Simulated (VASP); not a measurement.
# NaRu12 (a cell with a defect) in VASP: single point with PBE+D3(BJ)

Aim: the single point of NaRu12 (a cell with a defect) with PBE+D3(BJ).

All numbers are computed with VASP 6.6.1; they aren't measurements. Logs are shortened: lines on timing, memory, paths and dates and some standing lists are left out, and cuts for length are marked.

**1. The cell of the first run**

The cell holds a defect, 13 atoms: a = 5.400 Å, b = 8.100 Å, c = 4.277 Å, α = 90.00°, β = 90.00°, γ = 120.00°.

**2. Single point, PBE+D3(BJ)**

INCAR

```
SYSTEM = NaRu12
ALGO     = Normal         ! electronic algorithm
EDIFF    = 1E-6           ! SCF threshold, eV
ENCUT    = 520            ! plane-wave cutoff, eV
GGA      = PE             ! functional
ISIF     = 2              ! what is computed and relaxed
ISMEAR   = 0              ! smearing method
IVDW     = 12             ! dispersion correction
LASPH    = .TRUE.         ! aspherical terms in the spheres
LCHARG   = .FALSE.        ! write CHGCAR
LREAL    = .FALSE.        ! projectors in reciprocal space
LWAVE    = .FALSE.        ! write WAVECAR
NBANDS   = 100            ! bands
NELM     = 80             ! most SCF steps
PREC     = Accurate       ! precision mode
SIGMA    = 0.15           ! smearing width, eV
```

KPOINTS

```
k-points
0
G
  4 3 4
  0 0 0
```

POSCAR

```
NaRu12
1.0
    5.4000000000      0.0000000000      0.0000000000
   -4.0500000000      7.0148060000      0.0000000000
    0.0000000000      0.0000000000      4.2768000000
Ru Na
12 1
Direct
    0.0255309667     -0.0150337729     -0.0153271137
    0.1845988434      0.2259480875      0.5303067714
    0.0795599444      0.4043280741     -0.0508412832
    0.1788846590      0.5669763355      0.4691290217
   -0.0337889190      0.6577945277      0.0101662458
    0.1538581996      0.8807499452      0.4848115413
    0.4245983376     -0.0657476486     -0.0313098578
    0.6538456984      0.2234379682      0.5697149738
    0.4991579509      0.3249943049      0.0329393472
    0.6563537977      0.5461198784      0.5059404227
    0.5334287906      0.6757823381      0.0162448560
    0.6726972340      0.8815254477      0.5154636644
    0.8134602627      0.1448707206      1.1413271605
```

Potentials or basis: VASP PAW PBE potentials, release 64 (Ru_pv, Na_pv).

On the command line:

```bash
> cat potpaw_PBE.64/Ru_pv/POTCAR potpaw_PBE.64/Na_pv/POTCAR > POTCAR
> mpirun -np 1 vasp_std > vasp.out
```

OUTCAR:

```text
SYSTEM = NaRu12
   EDIFF = 1E-6
   ENCUT = 520
   GGA = PE
   ISIF = 2
   ISMEAR = 0
   IVDW = 12
   LASPH = .TRUE.
   LREAL = .FALSE.
   NELM = 80
   PREC = Accurate
 IVDW          = 12

 ion  position               nearest neighbor table
   1  0.026  0.985  0.985-  13 2.22   7 2.39   5 2.51   6 2.52   6 2.52   2 2.58  11 2.59  12 2.60
                             9 2.67  12 2.81   2 2.88   7 3.06   3 3.26
   2  0.185  0.226  0.530-  13 2.43   3 2.54   8 2.55  10 2.57   1 2.58   9 2.59   9 2.61   6 2.72
                            12 2.78   4 2.79   8 2.86   1 2.88   3 3.07
   3  0.080  0.404  0.949-  13 2.03   4 2.35  11 2.35   5 2.43   4 2.50   2 2.54   8 2.59   9 2.67
                             9 2.89   2 3.07   1 3.26  10 3.32   8 3.33
   4  0.179  0.567  0.469-   3 2.35   3 2.50  11 2.55   5 2.56   6 2.61  12 2.62  10 2.67  10 2.75
                             2 2.79   5 2.84   8 2.84  11 2.87   7 3.35   7 3.35
   5  0.966  0.658  0.010-   7 2.37  11 2.41   3 2.43   1 2.51   4 2.56   6 2.56  10 2.57  10 2.60
                             9 2.62   6 2.74   4 2.84  11 2.99
   6  0.154  0.881  0.485-   7 2.44   1 2.52   1 2.52   7 2.56   5 2.56  12 2.60   4 2.61  10 2.70
                             2 2.72   5 2.74   8 2.76  12 2.80
   7  0.425  0.934  0.969-  13 2.07   5 2.37   1 2.39   6 2.44  11 2.45  12 2.51   6 2.56   8 2.65
                            12 2.83   9 3.00   1 3.06   8 3.28   4 3.35   4 3.35
   8  0.654  0.223  0.570-  13 2.25   9 2.45   2 2.55   3 2.59  10 2.62   7 2.65   9 2.71   6 2.76
                            13 2.77  12 2.83   4 2.84   2 2.86   7 3.28   3 3.33
   9  0.499  0.325  0.033-   8 2.45  10 2.55   2 2.59   2 2.61   5 2.62   1 2.67   3 2.67   8 2.71
                            10 2.74  11 2.75  13 2.77   3 2.89   7 3.00
  10  0.656  0.546  0.506-   9 2.55   5 2.57   2 2.57  11 2.57   5 2.60   8 2.62  11 2.65   4 2.67
                            12 2.67   6 2.70   9 2.74   4 2.75   3 3.32
  11  0.533  0.676  0.016-   3 2.35   5 2.41   7 2.45   4 2.55  10 2.57  12 2.58  12 2.58   1 2.59
                            10 2.65   9 2.75   4 2.87   5 2.99
  12  0.673  0.882  0.515-  13 2.46   7 2.51  11 2.58  11 2.58   1 2.60   6 2.60   4 2.62  10 2.67
                             2 2.78   6 2.80   1 2.81   8 2.83   7 2.83
  13  0.813  0.145  0.141-   3 2.03   7 2.07   1 2.22   8 2.25   2 2.43  12 2.46   8 2.77   9 2.77

  LATTYP: Found a simple monoclinic cell.
 ALAT       =     5.4000000000
 B/A-ratio  =     0.7920000000
 C/A-ratio  =     1.3228756972
 COS(beta)  =    -0.1889822305

  Lattice vectors:

 A1 = (   5.4000000000,   0.0000000000,   0.0000000000)
 A2 = (   0.0000000000,   0.0000000000,   4.2768000000)
 A3 = (  -1.3500000000,  -7.0148060000,   0.0000000000)

Analysis of symmetry for initial positions (statically):
=====================================================================
 Subroutine PRICEL returns:
 Original cell was already a primitive cell.

 Routine SETGRP: Setting up the symmetry group for a
 simple monoclinic supercell.

 Subroutine GETGRP returns: Found  1 space group operations
 (whereof  1 operations were pure point group operations)
 out of a pool of  4 trial point group operations.

The static configuration has the point symmetry C_1 .

Analysis of symmetry for dynamics (positions and initial velocities):
=====================================================================
 Subroutine PRICEL returns:
 Original cell was already a primitive cell.

 Routine SETGRP: Setting up the symmetry group for a
 simple monoclinic supercell.

 Subroutine GETGRP returns: Found  1 space group operations
 (whereof  1 operations were pure point group operations)
 out of a pool of  4 trial point group operations.

The dynamic configuration has the point symmetry C_1 .

 Subroutine INISYM returns: Found  1 space group operations
 (whereof  1 operations are pure point group operations),
 and found     1 'primitive' translations

----------------------------------------------------------------------------------------

                                     Primitive cell

  volume of cell :     162.0050

  direct lattice vectors                    reciprocal lattice vectors
     5.400000000  0.000000000  0.000000000     0.185185185  0.106916713  0.000000000
    -4.050000000  7.014806000  0.000000000     0.000000000  0.142555617  0.000000000
     0.000000000  0.000000000  4.276800000     0.000000000  0.000000000  0.233819678

  length of vectors
     5.400000000  8.100000199  4.276800000     0.213833431  0.142555617  0.233819678

  position of ions in fractional coordinates (direct lattice)
     0.025530967  0.984966227  0.984672886
     0.184598843  0.225948088  0.530306771
[... 50 lines left out ...]
 ===========================================

 Found     26 irreducible k-points:

 Following reciprocal coordinates:
            Coordinates               Weight
  0.000000  0.000000  0.000000      1.000000
  0.250000  0.000000  0.000000      2.000000
  0.500000  0.000000  0.000000      1.000000
  0.000000  0.333333  0.000000      2.000000
  0.250000  0.333333  0.000000      2.000000
  0.500000  0.333333  0.000000      2.000000
[... 16 lines left out ...]
  0.000000  0.333333  0.500000      2.000000
  0.250000  0.333333  0.500000      2.000000
 [... further k-points ...]
   k-points           NKPTS =     26   k-points in BZ     NKDIM =     26   number of bands    NBANDS=    100
   number of dos      NEDOS =    301   number of ions     NIONS =     13
   total plane-waves  NPLWV =  76800
   dimension x,y,z NGX =    40 NGY =   60 NGZ =   32
   dimension x,y,z NGXF=    80 NGYF=  120 NGZF=   64
   ions per type =              12   1
   NGX,Y,Z   is equivalent  to a cutoff of  12.31, 12.31, 12.44 a.u.
   NGXF,Y,Z  is equivalent  to a cutoff of  24.63, 24.63, 24.88 a.u.
 SYSTEM =  NaRu12
   PREC   = accura    normal or accurate (medium, high low for compatibility)
   ISTART =      0    job   : 0-new  1-cont  2-samecut
   ICHARG =      2    charge: 1-file 2-atom 10-const
   ISPIN  =      1    spin polarized calculation?
   LNONCOLLINEAR =      F non collinear calculations
   LSORBIT =      F    spin-orbit coupling
   LASPH  =      T    aspherical Exc in radial PAW
   ENCUT  =  520.0 eV  38.22 Ry    6.18 a.u.  10.04 15.06  7.95*2*pi/ulx,y,z
   NELM   =     80;   NELMIN=  2; NELMDL= -5     # of ELM steps
   EDIFF  = 0.1E-05   stopping-criterion for ELM
   LREAL  =      F    real-space projection
   EDIFFG = 0.1E-04   stopping-criterion for IOM
   NSW    =      0    number of steps for IOM
   IBRION =     -1    ionic relax: 0-MD 1-quasi-New 2-CG
   NFREE  =      0    steps in history (QN), initial steepest desc. (CG)
   ISIF   =      2    stress and relaxation
   ISYM   =      2    0-nonsym 1-usesym 2-fastsym
   POTIM  = 0.5000    time-step for ionic-motion
   TEBEG  =    0.0;   TEEND  =   0.0 temperature during run
   PSTRESS=    0.0 pullay stress
   NELECT =     175.0000    total number of electrons
   NUPDOWN=      -1.0000    fix difference up-down
   EMIN   =  10.00;   EMAX   =-10.00  energy-range for DOS
   EFERMI =   0.00;   METHOD = LEGACY
   ISMEAR =     0;   SIGMA  =   0.15  broadening in eV -4-tet -1-fermi 0-gaus
   EFERMI_NEDOS =   21; number of points for ismear=-14 and -15
   IALGO  =     38    algorithm
   IMIX   =      4    mixing-type and parameters
     AMIX     =   0.40;   BMIX     =  1.00
     AMIX_MAG =   1.60;   BMIX_MAG =  1.00
  volume/ion in A,a.u.               =      12.46        84.10
  Fermi-wavevector in a.u.,A,eV,Ry     =   1.679750  3.174268 38.389669  2.821561
  Thomas-Fermi vector in A             =   2.763607
   LORBIT       =      0    0 simple, 1 ext, 2 COOP (PROOUT), +10 PAW based schemes
   GGA     = PE    functional components
   LHFCALC =     F    Hartree Fock is set to
   AEXX    =    0.0000 exact exchange contribution
   IVDW    =    12    specifies the selected vdW correction
   LEPSILON=     F    determine dielectric tensor
   LRPA    =     F    only Hartree local field effects (RPA)
 non-spin polarized calculation
 Gauss-broadening in eV      SIGMA  =   0.15
  energy-cutoff  :      520.00
  volume of cell :      162.00
 maximum number of plane-waves:      4388
   NGX = 21   NGY = 31   NGZ = 15

 number of electron     174.9999995 magnetization

 Free energy of the ion-electron system (eV)
  ---------------------------------------------------
  ext. energy  EPLUGINS =         0.00000000
  ---------------------------------------------------
  free energy    TOTEN  =      -100.19566707 eV

  energy without entropy =     -100.09472487  energy(sigma->0) =     -100.14519597

 E-fermi :  13.7215     XC(G=0): -14.3249

 val. band max:       13.7213832984   @ k =   0.5000   0.0000   0.0000
 cond. band min:      13.7255277151   @ k =   0.0000   0.0000   0.2500
 fundamental gap:      0.0041444167
 Fermi energy:        13.7215108508

 k-point     1 :       0.0000    0.0000    0.0000
  band No.  band energies     occupation
      1     -30.4076      2.00000
      2     -30.3112      2.00000
      3     -30.2438      2.00000
      4     -30.1584      2.00000
      5     -30.0723      2.00000
      6     -29.8956      2.00000
[... 2437 lines left out ...]
     98      15.1896      0.00000
     99      15.2253      0.00000

 [... further k-points ...]

 [bands above 99 left out]

------------------------ aborting loop because EDIFF is reached ----------------------------------------

 Edisp (eV)   -8.52117

 E8    (eV) :    -3.9061

  FORCE on cell =-STRESS in cart. coord.  units (eV):
  Direction    XX          YY          ZZ          XY          YZ          ZX
  --------------------------------------------------------------------------------------
  -------------------------------------------------------------------------------------
  Total      41.31154    44.27488    36.35609     4.90712    -0.01987    -1.61351
  in kB     408.55793   437.86442   359.55005    48.52985    -0.19647   -15.95705
  external pressure =      401.99 kB  Pullay stress =        0.00 kB

 VOLUME and BASIS-vectors are now :
 -----------------------------------------------------------------------------
  energy-cutoff  :      520.00
  volume of cell :      162.00
      direct lattice vectors                 reciprocal lattice vectors
     5.400000000  0.000000000  0.000000000     0.185185185  0.106916713  0.000000000
    -4.050000000  7.014806000  0.000000000     0.000000000  0.142555617  0.000000000
     0.000000000  0.000000000  4.276800000     0.000000000  0.000000000  0.233819678

 POSITION                                       TOTAL-FORCE (eV/Angst)
 -----------------------------------------------------------------------------------
     -3.85125      6.90935      4.21125        -0.121047     -0.005819     -0.244245
      0.08174      1.58498      2.26802         0.158821     -0.004304      0.142210
     -1.20791      2.83628      4.05936         0.001855     -0.041911     -0.459207
     -1.33028      3.97723      2.00637        -0.008297     -0.090392     -0.300438
      2.55347      4.61430      0.04348         0.072482      0.029583     -0.115204
     -2.73620      6.17829      2.07344         0.067368      0.028052     -0.239288
     -1.49089      6.55360      4.14289         0.024949      0.128290     -0.358767
      2.62584      1.56737      2.43656        -0.130291      0.068019      0.451726
      1.37923      2.27977      0.14088        -0.044932     -0.004257      0.186699
      1.33253      3.83092      2.16381         0.029406      0.031326     -0.064861
      0.14360      4.74048      0.06948        -0.035550     -0.034024     -0.066733
      0.06239      6.18373      2.20453         0.031641     -0.185283     -0.020095
      3.80596      1.01624      0.60443        -0.046406      0.080719      1.088202
 -----------------------------------------------------------------------------------
    total drift:                               -0.000479      0.000110      0.000096

  FREE ENERGIE OF THE ION-ELECTRON SYSTEM (eV)
  ---------------------------------------------------
  free  energy   TOTEN  =      -108.7168387785 eV

  energy  without entropy=     -108.6158965750  energy(sigma->0) =     -108.66636768
```

Wall time 12 min (1 thread of Intel Xeon 8481C, shared host); peak memory 0.46 GiB.

Results:

```
Free energy                : -108.7168 eV
Pressure                   : 40.2 GPa
Largest force              : 1.092 eV/Å
Band gap on the k mesh     : zero (an odd number of electrons rules out a gap without spin polarisation)
Dispersion energy per atom : -0.655 eV
```

Forces on the atoms (eV/Å):
```
Ru  -0.121 -0.006 -0.244
Ru   0.159 -0.004  0.142
Ru   0.002 -0.042 -0.459
Ru  -0.008 -0.090 -0.300
Ru   0.072  0.030 -0.115
Ru   0.067  0.028 -0.239
Ru   0.025  0.128 -0.359
Ru  -0.130  0.068  0.452
Ru  -0.045 -0.004  0.187
Ru   0.029  0.031 -0.065
Ru  -0.036 -0.034 -0.067
Ru   0.032 -0.185 -0.020
Na  -0.046  0.081  1.088
```

Caveat: the k points lie up to 0.37 Å⁻¹ apart, too coarse for converged energies and pressures of a metal; atoms lie so close that the PAW spheres overlap strongly, which falsifies energies and pressures.
